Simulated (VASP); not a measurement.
# SiO2 (I-42d) in VASP: notebook, part 2 of 2

VASP 6.6.1. Earlier steps stand in the parts before.

## Step 5: Relaxation of cell and atoms, r2SCAN, target pressure 3 GPa, at which the enthalpy is minimised

This run uses another cell than the first one, of 14.52 Å³/atom.

POSCAR

```
SiO2
1.0
   -2.4512173503      2.4512173503      3.6246591057
    2.4512173503     -2.4512173503      3.6246591057
    2.4512173503      2.4512173503     -3.6246591057
Si O
2 4
Direct
    0.0000000000      0.0000000000      0.0000000000
    0.7500000000      0.2500000000      0.5000000000
    0.3750000000      0.2224564809      0.3474564809
    0.9724564809      0.6250000000      0.8474564809
    0.7775435191      0.1250000000      0.1525435191
    0.8750000000      0.0275435191      0.6525435191
```

INCAR.step1

```
SYSTEM = SiO2
PREC     = Accurate       ! precision mode
ENCUT    = 600            ! plane-wave cutoff, eV
ISMEAR   = 0              ! smearing method
SIGMA    = 0.02           ! smearing width, eV
LREAL    = .False.        ! projectors in reciprocal space
LASPH    = .True.         ! aspherical terms in the spheres
NELM     = 100            ! most SCF steps
GGA      = PE             ! functional
ALGO     = Normal         ! electronic algorithm
EDIFF    = 1E-4           ! SCF threshold, eV
LWAVE    = .True.         ! write WAVECAR
LCHARG   = .False.        ! write CHGCAR
```

INCAR.step2

```
SYSTEM = SiO2
PREC     = Accurate       ! precision mode
ENCUT    = 600            ! plane-wave cutoff, eV
EDIFF    = 1E-7           ! SCF threshold, eV
ISMEAR   = 0              ! smearing method
SIGMA    = 0.02           ! smearing width, eV
LREAL    = .False.        ! projectors in reciprocal space
LASPH    = .True.         ! aspherical terms in the spheres
NELM     = 100            ! most SCF steps
ALGO     = Normal         ! electronic algorithm
ISIF     = 3              ! what is computed and relaxed
LWAVE    = .False.        ! write WAVECAR
LCHARG   = .False.        ! write CHGCAR
METAGGA  = R2SCAN         ! meta-GGA
LMIXTAU  = .True.       
IBRION   = 2              ! ionic algorithm
NSW      = 70             ! ionic steps
EDIFFG   = -0.008         ! ionic threshold
PSTRESS  = 30.0         
ISTART   = 1
```

KPOINTS

```
Automatic mesh
0
Gamma
  6 6 6
  0 0 0
```

Potentials or basis: VASP PAW PBE potentials, release 64 (Si, O).

Launch:

```sh
$ cat potpaw_PBE.64/Si/POTCAR potpaw_PBE.64/O/POTCAR > POTCAR
$ cp INCAR.step1 INCAR
$ mpirun -np 1 vasp_std > vasp.out
$ cp INCAR.step2 INCAR
$ mpirun -np 1 vasp_std > vasp.out
```

OUTCAR:

```text
SYSTEM = SiO2
   PREC = Accurate
   ENCUT = 600
   EDIFF = 1E-7
   ISMEAR = 0
   LREAL = .False.
   LASPH = .True.
   NELM = 100
   ISIF = 3
   METAGGA = R2SCAN
   IBRION = 2
   NSW = 70
   EDIFFG = -0.008
   PSTRESS = 30.0
   ISTART = 1

 ion  position               nearest neighbor table
   1  0.000  0.000  0.000-   3 1.60   4 1.60   5 1.60   6 1.60   2 3.05   2 3.05   2 3.05   2 3.05

   2  0.750  0.250  0.500-   3 1.60   4 1.60   5 1.60   6 1.60   1 3.05   1 3.05   1 3.05   1 3.05

   3  0.375  0.222  0.347-   1 1.60   2 1.60
   4  0.972  0.625  0.847-   1 1.60   2 1.60
   5  0.778  0.125  0.153-   1 1.60   2 1.60
   6  0.875  0.028  0.653-   1 1.60   2 1.60

  LATTYP: Found a body centered tetragonal cell.
 ALAT       =     4.9024347006
 C/A-ratio  =     1.4787179543

  Lattice vectors:

 A1 = (  -2.4512173503,   2.4512173503,   3.6246591057)
 A2 = (   2.4512173503,  -2.4512173503,   3.6246591057)
 A3 = (   2.4512173503,   2.4512173503,  -3.6246591057)

Analysis of symmetry for initial positions (statically):
=====================================================================
 Subroutine PRICEL returns:
 Original cell was already a primitive cell.

 Routine SETGRP: Setting up the symmetry group for a
 body centered tetragonal supercell.

 Subroutine GETGRP returns: Found  8 space group operations
 (whereof  4 operations were pure point group operations)
 out of a pool of 16 trial point group operations.

The static configuration has the point symmetry S_4 .
 The point group associated with its full space group is D_2d.

Analysis of symmetry for dynamics (positions and initial velocities):
=====================================================================
 Subroutine PRICEL returns:
 Original cell was already a primitive cell.

 Routine SETGRP: Setting up the symmetry group for a
 body centered tetragonal supercell.

 Subroutine GETGRP returns: Found  8 space group operations
[... 149 lines left out ...]
   NGX = 21   NGY = 21   NGZ = 21

--------------------------------------- Ionic step        1  -------------------------------------------

 number of electron      32.0000007 magnetization

 Free energy of the ion-electron system (eV)
  ---------------------------------------------------
  ext. energy  EPLUGINS =         0.00000000
  ---------------------------------------------------
  free energy    TOTEN  =       -59.56314891 eV

  energy without entropy =      -59.56314891  energy(sigma->0) =      -59.56314891

------------------------ aborting loop because EDIFF is reached ----------------------------------------

  FORCE on cell =-STRESS in cart. coord.  units (eV):
  Direction    XX          YY          ZZ          XY          YZ          ZX
  --------------------------------------------------------------------------------------
  -------------------------------------------------------------------------------------
  Total        2.7386478      2.7386478      2.7078734      0.0000000     -0.0000000      0.0000000
  in kB       50.3681458     50.3681458     49.8021554      0.0000000     -0.0000000      0.0000000
  external PRESSURE =      20.1794823 kB  Pullay stress =      30.0000000 kB
[... 109 lines left out ...]
  energy  without entropy=      -59.5927598090  energy(sigma->0) =      -59.59275981

  enthalpy is  TOTEN    =       -57.9428712374 eV   P V=        1.6498885716

[... ionic steps 4 to 13 ...]

--------------------------------------- Ionic step       14  -------------------------------------------

 number of electron      31.9999993 magnetization

------------------------ aborting loop because EDIFF is reached ----------------------------------------
[... 79 lines left out ...]
--------------------------------------- Ionic step       16  -------------------------------------------

 number of electron      31.9999993 magnetization

 Free energy of the ion-electron system (eV)
  ---------------------------------------------------
  ext. energy  EPLUGINS =         0.00000000
  ---------------------------------------------------
  free energy    TOTEN  =       -59.51899261 eV

  energy without entropy =      -59.51899261  energy(sigma->0) =      -59.51899261

 E-fermi :  -0.1697     XC(G=0):  -9.3010

 val. band max:       -0.3000837242   @ k =   0.0000   0.0000   0.0000
 cond. band min:       6.6988632168   @ k =   0.0000   0.0000   0.0000
 fundamental gap:      6.9989469410
 Fermi energy:        -0.1697353268

 k-point     1 :       0.0000    0.0000    0.0000
  band No.  band energies     occupation
      1     -20.4357      2.00000
      2     -18.2722      2.00000
      3     -18.2722      2.00000
      4     -18.2001      2.00000
      5      -8.9575      2.00000
      6      -5.6074      2.00000
[... 541 lines left out ...]
     19      10.7497      0.00000
     20      10.9692      0.00000

 [... further k-points ...]

------------------------ aborting loop because EDIFF is reached ----------------------------------------

  FORCE on cell =-STRESS in cart. coord.  units (eV):
  Direction    XX          YY          ZZ          XY          YZ          ZX
  --------------------------------------------------------------------------------------
  -------------------------------------------------------------------------------------
  Total        1.4973992      1.4973992      1.4831445      0.0000000     -0.0000000      0.0000000
  in kB       30.0161812     30.0161812     29.7304379      0.0000000     -0.0000000      0.0000000
  external PRESSURE =      -0.0790666 kB  Pullay stress =      30.0000000 kB
[... 25 lines left out ...]
  energy  without entropy=      -59.5189926065  energy(sigma->0) =      -59.51899261

  enthalpy is  TOTEN    =       -58.0224005946 eV   P V=        1.4965920119

 reached required accuracy - stopping structural energy minimisation
```

OUTCAR.step1:

```text
SYSTEM = SiO2
   PREC = Accurate
   ENCUT = 600
   ISMEAR = 0
   LREAL = .False.
   LASPH = .True.
   NELM = 100
[... 792 lines left out ...]
      1.22561      2.92899      2.71849         0.000000      0.594418      0.000000
     -1.22561      1.97344      2.71849         0.000000     -0.594418     -0.000000
     -0.47777      3.67683      0.90616        -0.594418      0.000000     -0.000000
 -----------------------------------------------------------------------------------
    total drift:                                0.000000      0.000000     -0.000001

  FREE ENERGIE OF THE ION-ELECTRON SYSTEM (eV)
  ---------------------------------------------------
  free  energy   TOTEN  =       -47.3543471879 eV

  energy  without entropy=      -47.3543471879  energy(sigma->0) =      -47.35434719
```

Wall time 27 min (1 thread of Intel Xeon 6975P-C (Granite Rapids), shared host); peak memory 0.28 GiB.

Results:

```
Free energy                                                : -59.5190 eV
Relaxed volume                                             : 13.32 Å³/atom
Relaxed cell                                               : a = 4.922 Å, b = 4.922 Å, c = 4.922 Å, α = 123.15°, β = 123.15°, γ = 84.62°
Space group after relaxing (to 0.1 Å)                      : I-42d (No. 122)
Energy change on relaxing (the run minimises the enthalpy) : +7.4 meV/atom
Ionic steps                                                : 16
Pressure after relaxing                                    : 3.0 GPa
Band gap on the k mesh                                     : 7.00 eV
```

The path:
| step | energy change (eV) | largest force (eV/Å) | pressure (GPa) | volume (Å³) |
| --- | --- | --- | --- | --- |
| 1 | 0.0000 | 0.3361 | 5.02 | 87.11 |
| 2 | -0.0358 | 0.0875 | -1.04 | 89.44 |
| 3 | -0.0296 | 0.1506 | 2.30 | 88.11 |
| 4 | -0.0293 | 0.1428 | 2.30 | 87.73 |
| 5 | -0.0265 | 0.1136 | 2.28 | 86.59 |
| 6 | -0.0114 | 0.0196 | 1.96 | 84.33 |
| 7 | 0.0768 | 0.3194 | 0.34 | 79.93 |
| 8 | 0.0104 | 0.0719 | 1.62 | 82.66 |
| 9 | 0.0340 | 0.1079 | 4.15 | 81.17 |
| 10 | 0.0264 | 0.0615 | 3.49 | 81.54 |
| 11 | 0.0277 | 0.0575 | 3.48 | 81.30 |
| 12 | 0.0348 | 0.0450 | 3.44 | 80.56 |
| 13 | 0.0630 | 0.0153 | 3.30 | 79.05 |
| 14 | 0.0472 | 0.0331 | 3.40 | 79.78 |
| 15 | 0.0373 | 0.1052 | 1.68 | 80.41 |
| 16 | 0.0442 | 0.0001 | 2.99 | 79.93 |

Final structure:
```
CELL_PARAMETERS angstrom
-2.34291 2.34291 3.64016
2.34291 -2.34291 3.64016
2.34291 2.34291 -3.64016
ATOMIC_POSITIONS crystal
Si 0.00000 0.00000 0.00000
Si 0.75000 0.25000 0.50000
O 0.37500 0.25935 0.38435
O 0.00935 0.62500 0.88435
O 0.74065 0.12500 0.11565
O 0.87500 0.99065 0.61565
```

Levels at points of the mesh, in eV from the valence-band top:
```csv
k point,band 13,band 14,band 15,band 16,band 17,band 18,band 19,band 20
"(0.00, 0.00, 0.00)",-1.19,-1.11,0.00,0.00,7.00,9.60,12.64,12.64
"(0.50, 0.00, 0.00)",-1.20,-0.63,-0.20,-0.16,9.62,10.32,11.12,11.40
"(0.50, 0.50, 0.00)",-0.65,-0.65,-0.16,-0.16,10.68,10.68,11.51,11.51
"(0.50, 0.50, 0.50)",-1.50,-1.50,-0.06,-0.06,10.13,10.13,10.55,10.55
```

Caveat: the cell is relaxed towards a set pressure, so the run minimises the enthalpy, not the energy; the PAW data sets were made with another functional, which shifts forces and pressure a little. A k mesh can miss the band edges.

## Step 6: Summary

```csv
task,cell,k mesh,cutoff (eV),gap on the mesh (eV),pressure (GPa),largest force (eV/Å)
single point,"a = 4.803 Å, angles 125.9, 125.9, 80.0°, 6 atoms, atomic positions A",8 × 8 × 8,520,7.27,8.5,0.02
single point,"a = 4.623 Å, angles 135.8, 135.8, 64.3°, 6 atoms, atomic positions B",10 × 10 × 10,520,6.90,61.0,0.05
relaxation of cell and atoms,"relaxed to 3 GPa from a = 5.015 Å, angles 121.5, 121.5, 87.4°, 6 atoms, atomic positions C",6 × 6 × 6,600,7.00,3.0,-
```

Alike in all rows: level r2SCAN; potentials or basis VASP PAW PBE potentials, release 64 (Si, O); no spin polarisation; smearing gaussian 0.02 eV.

Caveats: the PAW data sets were made with another functional, which shifts forces and pressure a little; the cell stands under pressure (at least some runs); the cell is relaxed towards a set pressure, so the run minimises the enthalpy, not the energy (at least some runs).

Absolute energies hang on the potentials; compare differences alone.
